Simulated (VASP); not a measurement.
# Sc2TiN3 (P6/mmm) in VASP: relaxation of cell and atoms with PBE

Aim: the relaxation of cell and atoms of Sc2TiN3 with PBE.

All numbers are computed with VASP 6.6.1; they aren't measurements. Logs are shortened: lines on timing, memory, paths and dates and some standing lists are left out, and cuts for length are marked.

## Step 1: The cell of the first run

Symmetry: P6/mmm, No. 191, hexagonal system. The conventional cell has a = 3.728 Å, b = 3.728 Å, c = 7.723 Å, α = 90.00°, β = 90.00°, γ = 120.00°. Within 1.8 Å of Sc (site symmetry 6mm) lie 1 N at 1.37 Å. Ti (site symmetry 6/mmm) has 6 N at 2.15 Å and 2 Sc at 2.49 Å within 2.8 Å. Within 1.8 Å of N (site symmetry 6/mmm) lie 2 Sc at 1.37 Å. N (site symmetry -6m2) has 3 N at 2.15 Å and 3 Ti at 2.15 Å within 2.8 Å.

The cell was generated, and may not be a known phase.

## Step 2: Relaxation of cell and atoms, PBE, collinear spin

INCAR

```
SYSTEM = Sc2TiN3
PREC = Accurate
ENCUT = 600
EDIFF = 1E-7
ISMEAR = 0
SIGMA = 0.15
LREAL = .False.
LASPH = .True.
NELM = 200
ALGO = Normal
ISIF = 3
LWAVE = .False.
LCHARG = .False.
ISPIN = 2
MAGMOM = 0 0 1 0 0 0
LORBIT = 11
LMAXMIX = 4
GGA = PE
IBRION = 2
NSW = 36
EDIFFG = -0.08
GGA_COMPAT = .False.
NELMIN = 4
```

KPOINTS

```
Automatic mesh
0
Gamma
  4 4 2
  0 0 0
```

POSCAR

```
Sc2TiN3
1.0
    3.7282295600      0.0000000000      0.0000000000
   -1.8641147800      3.2287415100      0.0000000000
    0.0000000000      0.0000000000      7.7226932600
Sc Ti N
2 1 3
Direct
    0.0000000000      0.0000000000      0.8222796000
    0.0000000000      0.0000000000      0.1777204000
    0.0000000000      0.0000000000      0.5000000000
    0.0000000000      0.0000000000      0.0000000000
    0.3333333300      0.6666666700      0.5000000000
    0.6666666700      0.3333333300      0.5000000000
```

Potentials or basis: VASP PAW PBE potentials, release 64 (Sc_sv, Ti_sv, N).

Command:

```console
> cat potpaw_PBE.64/Sc_sv/POTCAR potpaw_PBE.64/Ti_sv/POTCAR potpaw_PBE.64/N/POTCAR > POTCAR
> mpirun -np 1 vasp_std > vasp.out
```

OUTCAR:

```text
SYSTEM = Sc2TiN3
   PREC = Accurate
   ENCUT = 600
   EDIFF = 1E-7
   ISMEAR = 0
   LREAL = .False.
   LASPH = .True.
   NELM = 200
   ISIF = 3
   ISPIN = 2
   LORBIT = 11
   GGA = PE
   IBRION = 2
   NSW = 36
   EDIFFG = -0.08
   NELMIN = 4

 ion  position               nearest neighbor table
   1  0.000  0.000  0.822-   4 1.37   3 2.49   2 2.74
   2  0.000  0.000  0.178-   4 1.37   3 2.49   1 2.74
   3  0.000  0.000  0.500-   5 2.15   6 2.15   5 2.15   6 2.15   6 2.15   5 2.15   1 2.49   2 2.49

   4  0.000  0.000  0.000-   1 1.37   2 1.37
   5  0.333  0.667  0.500-   3 2.15   3 2.15   3 2.15
   6  0.667  0.333  0.500-   3 2.15   3 2.15   3 2.15

  LATTYP: Found a hexagonal cell.
 ALAT       =     3.7282295600
 C/A-ratio  =     2.0714103399

  Lattice vectors:

 A1 = (   3.7282295600,   0.0000000000,   0.0000000000)
 A2 = (  -1.8641147800,   3.2287415100,   0.0000000000)
 A3 = (   0.0000000000,   0.0000000000,   7.7226932600)

Analysis of symmetry for initial positions (statically):
=====================================================================
 Subroutine PRICEL returns:
 Original cell was already a primitive cell.

 Routine SETGRP: Setting up the symmetry group for a
 hexagonal supercell.

 Subroutine GETGRP returns: Found 24 space group operations
 (whereof 24 operations were pure point group operations)
 out of a pool of 24 trial point group operations.

The static configuration has the point symmetry D_6h.

Analysis of symmetry for dynamics (positions and initial velocities):
=====================================================================
 Subroutine PRICEL returns:
 Original cell was already a primitive cell.

 Routine SETGRP: Setting up the symmetry group for a
 hexagonal supercell.

 Subroutine GETGRP returns: Found 24 space group operations
 (whereof 24 operations were pure point group operations)
 out of a pool of 24 trial point group operations.

The dynamic configuration has the point symmetry D_6h.

Analysis of structural, dynamic, and magnetic symmetry:
=====================================================================
 Subroutine PRICEL returns:
 Original cell was already a primitive cell.

 Routine SETGRP: Setting up the symmetry group for a
 hexagonal supercell.

 Subroutine GETGRP returns: Found 24 space group operations
 (whereof 24 operations were pure point group operations)
 out of a pool of 24 trial point group operations.

The overall configuration has the point symmetry D_6h.

 Subroutine INISYM returns: Found 24 space group operations
 (whereof 24 operations are pure point group operations),
 and found     1 'primitive' translations

----------------------------------------------------------------------------------------

                                     Primitive cell

  volume of cell :      92.9618

  direct lattice vectors                    reciprocal lattice vectors
     3.728229560  0.000000000  0.000000000     0.268223827  0.154859099  0.000000000
    -1.864114780  3.228741510  0.000000000     0.000000000  0.309718197  0.000000000
     0.000000000  0.000000000  7.722693260     0.000000000  0.000000000  0.129488504

  length of vectors
     3.728229560  3.728229560  7.722693260     0.309718197  0.309718197  0.129488504

  position of ions in fractional coordinates (direct lattice)
     0.000000000  0.000000000  0.822279600
     0.000000000  0.000000000  0.177720400
     0.000000000  0.000000000  0.500000000
     0.000000000  0.000000000  0.000000000
     0.333333330  0.666666670  0.500000000
     0.666666670  0.333333330  0.500000000

  ion indices of the primitive-cell ions
   primitive index   ion index
                 1           1
                 2           2
                 3           3
                 4           4
                 5           5
                 6           6

----------------------------------------------------------------------------------------

 KPOINTS: Automatic mesh

Automatic generation of k-mesh.
 Grid dimensions read from file:
 generate k-points for:    4    4    2

 Generating k-lattice:

  Cartesian coordinates                     Fractional coordinates (reciprocal lattice)
     0.067055957  0.038714775  0.000000000     0.250000000 -0.000000000  0.000000000
     0.000000000  0.077429549  0.000000000     0.000000000  0.250000000  0.000000000
     0.000000000  0.000000000  0.064744252     0.000000000  0.000000000  0.500000000

  Length of vectors
     0.077429549  0.077429549  0.064744252

  Shift w.r.t. Gamma in fractional coordinates (k-lattice)
     0.000000000  0.000000000  0.000000000

 Subroutine IBZKPT returns following result:
 ===========================================

 Found      8 irreducible k-points:

 Following reciprocal coordinates:
            Coordinates               Weight
  0.000000  0.000000  0.000000      1.000000
  0.250000 -0.000000  0.000000      6.000000
  0.500000 -0.000000  0.000000      3.000000
  0.250000  0.250000  0.000000      6.000000
  0.000000  0.000000  0.500000      1.000000
  0.250000 -0.000000  0.500000      6.000000
  0.500000 -0.000000  0.500000      3.000000
  0.250000  0.250000  0.500000      6.000000
   k-points           NKPTS =      8   k-points in BZ     NKDIM =      8   number of bands    NBANDS=     30
   number of dos      NEDOS =    301   number of ions     NIONS =      6
   total plane-waves  NPLWV =  57600
   dimension x,y,z NGX =    30 NGY =   30 NGZ =   64
   dimension x,y,z NGXF=    60 NGYF=   60 NGZF=  128
   ions per type =               2   1   3
   NGX,Y,Z   is equivalent  to a cutoff of  13.38, 13.38, 13.78 a.u.
   NGXF,Y,Z  is equivalent  to a cutoff of  26.75, 26.75, 27.55 a.u.
 SYSTEM =  Sc2TiN3
   PREC   = accura    normal or accurate (medium, high low for compatibility)
   ISTART =      0    job   : 0-new  1-cont  2-samecut
   ICHARG =      2    charge: 1-file 2-atom 10-const
   ISPIN  =      2    spin polarized calculation?
   LNONCOLLINEAR =      F non collinear calculations
   LSORBIT =      F    spin-orbit coupling
   LASPH  =      T    aspherical Exc in radial PAW
   ENCUT  =  600.0 eV  44.10 Ry    6.64 a.u.   7.45  7.45 15.42*2*pi/ulx,y,z
   NELM   =    200;   NELMIN=  4; NELMDL= -5     # of ELM steps
   EDIFF  = 0.1E-06   stopping-criterion for ELM
   LREAL  =      F    real-space projection
   EDIFFG = -.8E-01   stopping-criterion for IOM
   NSW    =     36    number of steps for IOM
   IBRION =      2    ionic relax: 0-MD 1-quasi-New 2-CG
   NFREE  =      1    steps in history (QN), initial steepest desc. (CG)
   ISIF   =      3    stress and relaxation
   ISYM   =      2    0-nonsym 1-usesym 2-fastsym
   POTIM  = 0.5000    time-step for ionic-motion
   TEBEG  =    0.0;   TEEND  =   0.0 temperature during run
   PSTRESS=    0.0 pullay stress
   NELECT =      49.0000    total number of electrons
   NUPDOWN=      -1.0000    fix difference up-down
   EMIN   =  10.00;   EMAX   =-10.00  energy-range for DOS
   EFERMI =   0.00;   METHOD = LEGACY
   ISMEAR =     0;   SIGMA  =   0.15  broadening in eV -4-tet -1-fermi 0-gaus
   EFERMI_NEDOS =   21; number of points for ismear=-14 and -15
   IALGO  =     38    algorithm
   IMIX   =      4    mixing-type and parameters
     AMIX     =   0.40;   BMIX     =  1.00
     AMIX_MAG =   1.60;   BMIX_MAG =  1.00
  volume/ion in A,a.u.               =      15.49       104.56
  Fermi-wavevector in a.u.,A,eV,Ry     =   1.322428  2.499026 23.794075  1.748815
  Thomas-Fermi vector in A             =   2.452110
   LORBIT       =     11    0 simple, 1 ext, 2 COOP (PROOUT), +10 PAW based schemes
   GGA     = PE    functional components
   LHFCALC =     F    Hartree Fock is set to
   AEXX    =    0.0000 exact exchange contribution
   IVDW    =     0    specifies the selected vdW correction
   LEPSILON=     F    determine dielectric tensor
   LRPA    =     F    only Hartree local field effects (RPA)
 conjugate gradient relaxation of ions
 spin polarized calculation
 Gauss-broadening in eV      SIGMA  =   0.15
  energy-cutoff  :      600.00
  volume of cell :       92.96
 maximum number of plane-waves:      3138
 NGX is ok and might be reduce to    30

--------------------------------------- Ionic step        1  -------------------------------------------

 number of electron      49.0000008 magnetization      -0.0001657

 number of electron      49.0000008 magnetization       0.0000543

 Free energy of the ion-electron system (eV)
  ---------------------------------------------------
  ext. energy  EPLUGINS =         0.00000000
  ---------------------------------------------------
  free energy    TOTEN  =       -29.76886485 eV

  energy without entropy =      -29.71241009  energy(sigma->0) =      -29.74063747

 E-fermi :   4.8353     XC(G=0): -10.0373

 val. band max:        4.8101350456   @ k =   0.5000  -0.0000   0.0000
 cond. band min:       4.9658125615   @ k =   0.2500  -0.0000   0.0000
 fundamental gap:      0.1556775160
 Fermi energy:         4.8353497927
[... 1191 lines left out ...]
     29       4.9341      0.00000
     30       5.2127      0.00000

[... ionic steps 4 to 22 ...]

--------------------------------------- Ionic step       23  -------------------------------------------

 number of electron      49.0000008 magnetization       0.0043583

------------------------ aborting loop because EDIFF is reached ----------------------------------------
[... 75 lines left out ...]
--------------------------------------- Ionic step       25  -------------------------------------------

 number of electron      49.0000008 magnetization       0.0026966

 Free energy of the ion-electron system (eV)
  ---------------------------------------------------
  ext. energy  EPLUGINS =         0.00000000
  ---------------------------------------------------
  free energy    TOTEN  =       -41.73045033 eV

  energy without entropy =      -41.66618662  energy(sigma->0) =      -41.69831847

 E-fermi :   3.1052     XC(G=0):  -9.3435

 val. band max:        2.9838893213   @ k =   0.2500   0.2500   0.5000
 cond. band min:       3.1543447763   @ k =   0.5000  -0.0000   0.5000
 fundamental gap:      0.1704554550
 Fermi energy:         3.1052491775
[... 564 lines left out ...]
  FREE ENERGIE OF THE ION-ELECTRON SYSTEM (eV)
  ---------------------------------------------------
  free  energy   TOTEN  =       -41.7304503255 eV

  energy  without entropy=      -41.6661866205  energy(sigma->0) =      -41.69831847

 reached required accuracy - stopping structural energy minimisation

 total charge

# of ion       s       p       d       tot
------------------------------------------
    1        2.280   6.112   1.222   9.614
    2        2.280   6.112   1.222   9.614
    3        2.209   6.167   1.936  10.313
    4        1.314   2.398   0.000   3.712
    5        1.337   2.195   0.000   3.532
    6        1.337   2.195   0.000   3.532
--------------------------------------------------
tot         10.758  25.178   4.380  40.316

 magnetization (x)

# of ion       s       p       d       tot
------------------------------------------
    1       -0.000   0.000   0.000   0.000
    2       -0.000   0.000   0.000   0.000
    3        0.000   0.000   0.002   0.002
    4        0.000   0.000   0.000   0.000
    5       -0.000   0.000   0.000   0.000
    6       -0.000   0.000   0.000   0.000
--------------------------------------------------
tot          0.000   0.000   0.002   0.002
```

Run time: 31 min. Hardware: 1 thread of Oxide Virtual Turin-like, shared host; peak memory 0.28 GiB.

Results:

* Free energy: -41.7305 eV
* Relaxed volume: 18.75 Å³/atom
* Relaxed cell: a = 3.645 Å, b = 3.645 Å, c = 9.774 Å, α = 90.00°, β = 90.00°, γ = 120.00°
* Space group after relaxing (to 0.1 Å): P6/mmm (No. 191)
* Pressure after relaxing: -0.1 GPa
* Largest force after relaxing: 0.058 eV/Å
* Net moment: 0.00 μB per cell
* Valence electrons inside the program's atomic spheres: Sc 9.61; Ti 10.31; N 3.71, 3.53 (each value once)

Forces on the atoms (eV/Å):
```
Sc   0.000  0.000  0.058
Sc   0.000  0.000 -0.058
Ti   0.000  0.000  0.000
N    0.000  0.000  0.000
N    0.000  0.000  0.000
N    0.000  0.000  0.000
```

Final structure:
```cif
data_structure
_symmetry_space_group_name_H-M 'P 1'
_symmetry_Int_Tables_number 1
_cell_length_a 3.6454
_cell_length_b 3.6454
_cell_length_c 9.7736
_cell_angle_alpha 90.000
_cell_angle_beta 90.000
_cell_angle_gamma 120.000
_cell_volume 112.48
loop_
_atom_site_label
_atom_site_type_symbol
_atom_site_fract_x
_atom_site_fract_y
_atom_site_fract_z
_atom_site_occupancy
Sc1 Sc 0.00000 0.00000 0.81311 1
Sc2 Sc 0.00000 0.00000 0.18689 1
Ti1 Ti 0.00000 0.00000 0.50000 1
N1 N 0.00000 0.00000 0.00000 1
N2 N 0.33333 0.66667 0.50000 1
N3 N 0.66667 0.33333 0.50000 1
```

Caveat: the k points lie up to 0.50 Å⁻¹ apart in the final cell; the volume moved by over 15 % at a fixed basis, so the end points are rough; the relaxation stopped at a loose force limit of 0.08 eV/Å, so its end isn't a converged minimum.
